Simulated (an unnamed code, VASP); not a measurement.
## Two plane-wave programs on GaAsSe2

```
Ga As Se
1.0
     4.15235    0.00000    0.00000
    -2.07617    3.59604    0.00000
     0.00000    0.00000    7.69056
Ga As Se
1 1 2
Direct
  0.00000 0.00000 0.00000
  0.00000 0.00000 0.50000
  0.00000 0.00000 0.27787
  0.00000 0.00000 0.72213
```

Alike in both runs: task single point; functional PBE; k mesh 6 × 6 × 2; occupations gaussian, width 0.1 eV; no spin polarisation.

```csv
,VASP,unnamed code
version,VASP 6.6.1,unnamed code
potentials or method,"VASP PAW PBE potentials, release 64 (Ga_d, As, Se)","scalar-relativistic, plane waves, PAW"
plane-wave cutoff (eV),520,420
valence electrons in the cell,30,60
```

```csv
,VASP,unnamed code,unnamed code less VASP
gap on the k mesh at the Fermi level (eV),none,none,-
rms of the force components (eV/Å),10.427,9.670,-0.7568
```

Atom by atom the forces differ by 0.757 eV/Å (rms over components). A gap of «none» marks a metal or a gap that the smearing closes. With one functional, cell and mesh, what is left measures potentials, basis and numerics. VASP's potentials hold 30 valence electrons a cell and the unnamed code's 60, so a difference there can come from the potentials and not from the codes.

The k mesh is coarse, so the values compare programs but aren't converged.

Run times:

- unnamed code: 2.8 s of wall time on 1 thread of an Intel Xeon Platinum 8488C (Sapphire Rapids), started by `dft run input.yaml --threads 1 --pin off --max-ram 2560MiB --backend cpu --events-out ev --progress --plain --runs-dir out`.

Each run was timed once on a host shared with other jobs, which can slow it. A run may also have computed things that aren't shown. The unnamed code was a development build. These times show the scale of the cost.
